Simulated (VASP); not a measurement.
# H2CO2 in VASP: notebook

The runs below take H2CO2 through single point, with PBE+D3(BJ).

All numbers are computed with VASP 6.6.1; they aren't measurements. Logs are shortened: lines on timing, memory, paths and dates and some standing lists are left out, and cuts for length are marked.

## Step 1: The cell of the first run

The cell holds a disordered packing, 40 atoms: a = 7.958 Å, b = 7.958 Å, c = 7.958 Å, α = 90.00°, β = 90.00°, γ = 90.00°.

## Step 2: Single point, PBE+D3(BJ)

File INCAR:

```
SYSTEM = H2CO2
  PREC = Accurate
  ENCUT = 520
  EDIFF = 1E-6
  ISMEAR = -1
  SIGMA = 0.02
  LREAL = Auto
  LASPH = .TRUE.
  NELM = 120
  ALGO = Normal
  ISIF = 2
  LWAVE = .FALSE.
  LCHARG = .FALSE.
  GGA = PE
  IVDW = 12
  NBANDS = 98
  GGA_COMPAT = .FALSE.
```

File KPOINTS:

```
regular mesh
0
G
  1 1 1
  0 0 0
```

File POSCAR:

```
H2CO2
1.0
    7.9581140000      0.0000000000      0.0000000000
    0.0000000000      7.9581140000      0.0000000000
    0.0000000000      0.0000000000      7.9581140000
O C H
16 8 16
Direct
    0.5237044858      0.8841290788      0.6677335861
    0.7000779330      0.9593102084      0.4616923055
    0.5168435637      0.1600002212     -0.0041718427
    0.3219732716      0.2473576026      0.1825809482
    1.0127650848      0.3269870223      0.3069320193
    1.0108425187      0.6086241037      0.2447564838
    0.7961811052      0.5276375785      0.8290532154
    0.6505812809      0.5157126425      0.5881669953
    0.0080295407      0.9054783583      0.9191248077
    0.2656031316      1.0054517942      0.8525889426
    0.3184045868      0.7407408338      0.2430224046
    0.3385475503      0.6049925900     -0.0026639478
    0.2751280014      0.5055092199      0.5387457380
    0.0800566566      0.3994413752      0.7189768832
    0.1470323245      0.8325088080      0.6152588415
    0.2295644420      1.0401836415      0.4306422351
    0.6068397613      1.0038056756      0.5805144284
    0.4655500034      0.2394537198      0.1285857428
    0.9429746797      0.4707271095      0.2701142507
    0.6544892420      0.5297234998      0.7416832682
    0.1502366013      0.9751431055      0.9597625769
    0.4011880202      0.6754238504      0.1183948860
    0.2154907557      0.3924422294      0.6414082533
    0.1253186371      0.9540577076      0.4904930992
    0.5784662044      0.7782371552      0.6296592384
    0.5723215325      1.1326301684      0.6307775938
    0.4091547319      0.0986414620     -0.0627284304
    0.5604091623      0.3091310328      0.1956996344
    1.1429341173      0.3406083401      0.2853188582
    0.8012702507      0.4542659228      0.2607276046
    0.9020478973      0.4823127691      0.7659226797
    0.5450788968      0.5670187685      0.8311642683
    0.0138098047      0.8458159810      0.8079049885
    0.1538555492      1.0323677193      1.0860613457
    0.1986777269      0.6961825377      0.2365133246
    0.5359561323      0.7211005020      0.1413651526
    0.2084790442      0.6115016699      0.5322240923
    0.2843512923      0.2730672117      0.6297848963
    0.2530876034      0.8788011833      0.6766678638
   -0.0058053956      0.9547613920      0.4623708582
```

Potentials or basis: VASP PAW PBE potentials, release 64 (O, C, H).

Command:

```console
> cat potpaw_PBE.64/O/POTCAR potpaw_PBE.64/C/POTCAR potpaw_PBE.64/H/POTCAR > POTCAR
> mpirun -np 1 vasp_gam > vasp.out
```

OUTCAR:

```text
SYSTEM = H2CO2
   PREC = Accurate
   ENCUT = 520
   EDIFF = 1E-6
   ISMEAR = -1
   LREAL = Auto
   LASPH = .TRUE.
   NELM = 120
   ISIF = 2
   GGA = PE
   IVDW = 12
 IVDW          = 12

 ion  position               nearest neighbor table
   1  0.524  0.884  0.668-  25 1.00  17 1.35
   2  0.700  0.959  0.462-  17 1.25
   3  0.517  0.160  0.996-  27 1.09  18 1.30
   4  0.322  0.247  0.183-  18 1.22
   5  0.013  0.327  0.307-  29 1.06  19 1.30
   6  0.011  0.609  0.245-  19 1.24
   7  0.796  0.528  0.829-  31 1.05  20 1.32
   8  0.651  0.516  0.588-  20 1.23
   9  0.008  0.905  0.919-  33 1.01  21 1.30
  10  0.266  0.005  0.853-  21 1.28
  11  0.318  0.741  0.243-  35 1.02  22 1.30
  12  0.339  0.605  0.997-  22 1.22
  13  0.275  0.506  0.539-  37 1.00  23 1.30
  14  0.080  0.399  0.719-  23 1.24
  15  0.147  0.833  0.615-  39 1.04  24 1.40
  16  0.230  0.040  0.431-  24 1.18
  17  0.607  0.004  0.581-  26 1.13   2 1.25   1 1.35
  18  0.466  0.239  0.129-  28 1.08   4 1.22   3 1.30
  19  0.943  0.471  0.270-  30 1.14   6 1.24   5 1.30
  20  0.654  0.530  0.742-  32 1.16   8 1.23   7 1.32
  21  0.150  0.975  0.960-  34 1.10  10 1.28   9 1.30
  22  0.401  0.675  0.118-  36 1.15  12 1.22  11 1.30
  23  0.215  0.392  0.641-  38 1.10  14 1.24  13 1.30
  24  0.125  0.954  0.490-  40 1.07  16 1.18  15 1.40
  25  0.578  0.778  0.630-   1 1.00
  26  0.572  0.133  0.631-  17 1.13
  27  0.409  0.099  0.937-   3 1.09
  28  0.560  0.309  0.196-  18 1.08
  29  0.143  0.341  0.285-   5 1.06
  30  0.801  0.454  0.261-  19 1.14
[... 8 lines left out ...]
  39  0.253  0.879  0.677-  15 1.04
  40  0.994  0.955  0.462-  24 1.07

  LATTYP: Found a simple cubic cell.
 ALAT       =     7.9581140000

  Lattice vectors:

 A1 = (   7.9581140000,   0.0000000000,   0.0000000000)
 A2 = (   0.0000000000,   7.9581140000,   0.0000000000)
 A3 = (   0.0000000000,   0.0000000000,   7.9581140000)

Analysis of symmetry for initial positions (statically):
=====================================================================
 Subroutine PRICEL returns:
 Original cell was already a primitive cell.

 Routine SETGRP: Setting up the symmetry group for a
 simple cubic supercell.

 Subroutine GETGRP returns: Found  1 space group operations
 (whereof  1 operations were pure point group operations)
 out of a pool of 48 trial point group operations.

The static configuration has the point symmetry C_1 .

Analysis of symmetry for dynamics (positions and initial velocities):
=====================================================================
 Subroutine PRICEL returns:
 Original cell was already a primitive cell.

 Routine SETGRP: Setting up the symmetry group for a
 simple cubic supercell.

 Subroutine GETGRP returns: Found  1 space group operations
 (whereof  1 operations were pure point group operations)
 out of a pool of 48 trial point group operations.

The dynamic configuration has the point symmetry C_1 .

 Subroutine INISYM returns: Found  1 space group operations
 (whereof  1 operations are pure point group operations),
 and found     1 'primitive' translations

----------------------------------------------------------------------------------------

                                     Primitive cell

  volume of cell :     503.9999

  direct lattice vectors                    reciprocal lattice vectors
     7.958114000  0.000000000  0.000000000     0.125657913  0.000000000  0.000000000
     0.000000000  7.958114000  0.000000000     0.000000000  0.125657913  0.000000000
     0.000000000  0.000000000  7.958114000     0.000000000  0.000000000  0.125657913

  length of vectors
     7.958114000  7.958114000  7.958114000     0.125657913  0.125657913  0.125657913

  position of ions in fractional coordinates (direct lattice)
     0.523704486  0.884129079  0.667733586
     0.700077933  0.959310208  0.461692306
     0.516843564  0.160000221  0.995828157
     0.321973272  0.247357603  0.182580948
     0.012765085  0.326987022  0.306932019
     0.010842519  0.608624104  0.244756484
[... 32 lines left out ...]
[... 49 lines left out ...]
   TEBEG  =    0.0;   TEEND  =   0.0 temperature during run
   PSTRESS=    0.0 pullay stress
   NELECT =     144.0000    total number of electrons
   NUPDOWN=      -1.0000    fix difference up-down
   EMIN   =  10.00;   EMAX   =-10.00  energy-range for DOS
   EFERMI =   0.00;   METHOD = LEGACY
   ISMEAR =    -1;   SIGMA  =   0.02  broadening in eV -4-tet -1-fermi 0-gaus
   EFERMI_NEDOS =   21; number of points for ismear=-14 and -15
   IALGO  =     38    algorithm
   IMIX   =      4    mixing-type and parameters
     AMIX     =   0.40;   BMIX     =  1.00
     AMIX_MAG =   1.60;   BMIX_MAG =  1.00
  volume/ion in A,a.u.               =      12.60        85.03
  Fermi-wavevector in a.u.,A,eV,Ry     =   1.078248  2.037594 15.818401  1.162620
  Thomas-Fermi vector in A             =   2.214182
   LORBIT       =      0    0 simple, 1 ext, 2 COOP (PROOUT), +10 PAW based schemes
   GGA     = PE    functional components
   LHFCALC =     F    Hartree Fock is set to
   AEXX    =    0.0000 exact exchange contribution
   IVDW    =    12    specifies the selected vdW correction
   LEPSILON=     F    determine dielectric tensor
   LRPA    =     F    only Hartree local field effects (RPA)
 non-spin polarized calculation
  energy-cutoff  :      520.00
  volume of cell :      504.00
 maximum number of plane-waves:      6759
 NGX is ok and might be reduce to    60

 number of electron     143.9999998 magnetization

 Free energy of the ion-electron system (eV)
  ---------------------------------------------------
  ext. energy  EPLUGINS =         0.00000000
  ---------------------------------------------------
  free energy    TOTEN  =      -239.67162016 eV

  energy without entropy =     -239.67162016  energy(sigma->0) =     -239.67162016

 E-fermi :  -1.9048     XC(G=0):  -6.9891

 val. band max:       -2.4941514399   @ k =   0.0000   0.0000   0.0000
 cond. band min:       1.2268426555   @ k =   0.0000   0.0000   0.0000
 fundamental gap:      3.7209940954
 Fermi energy:        -1.9047993171

 k-point     1 :       0.0000    0.0000    0.0000
  band No.  band energies     occupation
      1     -25.0345      2.00000
      2     -24.4914      2.00000
      3     -24.3062      2.00000
      4     -24.2434      2.00000
      5     -24.1515      2.00000
      6     -24.1236      2.00000
[... 76 lines left out ...]
     83       4.5053      0.00000
     84       4.8714      0.00000
 [bands above 84 left out]

------------------------ aborting loop because EDIFF is reached ----------------------------------------

 Edisp (eV)   -1.85259

 E8    (eV) :    -0.4309

  FORCE on cell =-STRESS in cart. coord.  units (eV):
  Direction    XX          YY          ZZ          XY          YZ          ZX
  --------------------------------------------------------------------------------------
  -------------------------------------------------------------------------------------
  Total      -1.79454    -1.60384     0.35582    -0.15302    -2.31457     1.64097
  in kB      -5.70470    -5.09849     1.13113    -0.48644    -7.35786     5.21651
  external pressure =       -3.22 kB  Pullay stress =        0.00 kB

 VOLUME and BASIS-vectors are now :
 -----------------------------------------------------------------------------
  energy-cutoff  :      520.00
  volume of cell :      504.00
      direct lattice vectors                 reciprocal lattice vectors
     7.958114000  0.000000000  0.000000000     0.125657913  0.000000000  0.000000000
     0.000000000  7.958114000  0.000000000     0.000000000  0.125657913  0.000000000
     0.000000000  0.000000000  7.958114000     0.000000000  0.000000000  0.125657913

 POSITION                                       TOTAL-FORCE (eV/Angst)
 -----------------------------------------------------------------------------------
      4.16770      7.03600      5.31390         0.584852     -0.089804      0.238865
      5.57130      7.63430      3.67420        -0.943741      1.611296      1.795815
      4.11310      1.27330      7.92491        -0.844070     -1.063155     -1.249788
      2.56230      1.96850      1.45300        -1.135800     -0.146522     -0.184335
      0.10159      2.60220      2.44260         2.521238      0.132193     -0.479433
      0.08629      4.84350      1.94780        -0.092271     -0.521911      0.223619
[... 32 lines left out ...]
      2.01410      6.99360      5.38500        -0.872326     -0.869179     -0.250926
      7.91191      7.59810      3.67960        -1.317401      0.127069     -0.692789
 -----------------------------------------------------------------------------------
    total drift:                                0.010491      0.012003     -0.004340

  FREE ENERGIE OF THE ION-ELECTRON SYSTEM (eV)
  ---------------------------------------------------
  free  energy   TOTEN  =      -241.5242101977 eV

  energy  without entropy=     -241.5242101977  energy(sigma->0) =     -241.52421020
```

Run time: 76 s. Hardware: 1 thread of Intel Xeon 8481C, shared host; peak memory 0.47 GiB.

Results:

```
Free energy                : -241.5242 eV
Pressure                   : -0.3 GPa
Largest force              : 2.945 eV/Å
Band gap on the k mesh     : 3.72 eV
Dispersion energy per atom : -0.046 eV
```

Forces in eV/Å, atoms in the order of the input:
```
O    0.585 -0.090  0.239
O   -0.944  1.611  1.796
O   -0.844 -1.063 -1.250
O   -1.136 -0.147 -0.184
O    2.521  0.132 -0.479
O   -0.092 -0.522  0.224
O    1.034 -0.694  0.437
O   -0.606 -0.194 -0.230
O   -0.337 -0.999  0.250
O   -0.575 -0.290  1.877
O   -1.602 -0.027  1.286
O    0.374 -0.445 -0.274
O    0.501  0.850 -0.552
O    1.005 -0.019 -0.114
O    1.559  0.828  0.045
O    2.136  1.377 -0.465
C    0.600 -0.950 -1.616
C   -0.215  0.777  0.639
C   -1.856  0.857 -0.399
C    0.065  0.904  0.696
C    0.600  1.577 -1.593
C    1.827  1.268 -0.488
C   -2.043 -0.776  0.071
C   -2.014 -1.858  1.081
H   -0.526 -0.041 -0.152
H    0.515 -0.605 -0.650
H    1.076  0.424  0.462
H    1.052  0.232  0.167
H   -1.418 -0.750  0.352
H    0.947  0.307  0.193
H   -0.985  0.545  0.331
H    0.746 -0.635 -1.043
H    0.212  0.507  0.175
H    0.101 -0.294  0.006
H    0.009 -0.006  0.072
H   -0.478 -0.934 -0.799
H    0.049 -0.301  0.454
H    0.345  0.183  0.380
H   -0.872 -0.869 -0.251
H   -1.317  0.127 -0.693
```

Stress tensor (GPa, compression positive):
```
-0.57 -0.05  0.52
-0.05 -0.51 -0.74
 0.52 -0.74  0.11
```

Caveat: the k points lie up to 0.79 Å⁻¹ apart.

(Part 1 of 2 ends here.)
